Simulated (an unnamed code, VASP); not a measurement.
**One calculation of HfN, two programs**

Contents of INCAR:

```
SYSTEM = HfN
PREC     = Accurate       ! precision mode
ENCUT    = 600            ! plane-wave cutoff, eV
EDIFF    = 1E-6           ! SCF threshold, eV
ISMEAR   = 0              ! smearing method
SIGMA    = 0.15           ! smearing width, eV
LREAL    = .False.        ! projectors in reciprocal space
LASPH    = .True.         ! aspherical terms in the spheres
NELM     = 120            ! most SCF steps
ALGO     = Normal         ! electronic algorithm
ISIF     = 2              ! what is computed and relaxed
LWAVE    = .False.        ! write WAVECAR
LCHARG   = .False.        ! write CHGCAR
GGA      = PS             ! functional
NBANDS   = 14             ! bands
GGA_COMPAT= .False.
```

Contents of KPOINTS:

```
regular mesh
0
Gamma
  18 18 18
  0 0 0
```

POSCAR

```
HfN
1.0
    0.0000000000      2.3267700000      2.1912300000
    2.3267700000      0.0000000000      2.1912300000
    2.3267700000      2.3267700000      0.0000000000
Hf N
1 1
Direct
    0.0000000000      0.0000000000      0.0000000000
    0.5000000000      0.5000000000      0.5000000000
```

Input for the unnamed code:

```yaml
crystal:
  lattice:
    - [0.0, 2.32677, 2.19123]
    - [2.32677, 0.0, 2.19123]
    - [2.32677, 2.32677, 0.0]
  atoms:
    - { symbol: Hf, position: [0.0, 0.0, 0.0] }
    - { symbol: "N", position: [0.5, 0.5, 0.5] }
basis:
  ecutwfc: 420
kpoints:
  mp_grid: { grid: [18, 18, 18] }
hamiltonian:
  xc: pbesol
scf:
  occupations: { method: gaussian, width: 0.15 }
output:
  forces: true
  stress: true
  eigenvalues: true
```

Change from the starting cell: strain +0.030 along x and y, -0.030 along z, atoms carried along.

Alike in both runs: task single point; functional PBEsol; k mesh 18 × 18 × 18; occupations gaussian, width 0.15 eV; no spin polarisation.

```csv
,VASP,unnamed code
version,VASP 6.6.1,unnamed code
potentials or method,"VASP PAW PBE potentials, release 64 (Hf_pv, N)","scalar-relativistic, plane waves, PAW"
plane-wave cutoff (eV),600,420
valence electrons in the cell,15,31
```

|  | VASP | unnamed code | unnamed code less VASP |
| --- | --- | --- | --- |
| gap on the k mesh at the Fermi level (eV) | none | none | - |
| pressure (GPa) | -10.3 | -8.1 | +2.17 |
| traceless stress, the component that is largest in VASP (GPa) | 18.95 | 19.08 | +0.124 |

VASP's potentials were made for PBE, not for PBEsol. A gap of «none» marks a metal or a gap that the smearing closes. VASP's potentials hold 15 valence electrons a cell and the unnamed code's 31, so a difference there can come from the potentials and not from the codes.

Neither program's run includes spin-orbit coupling.
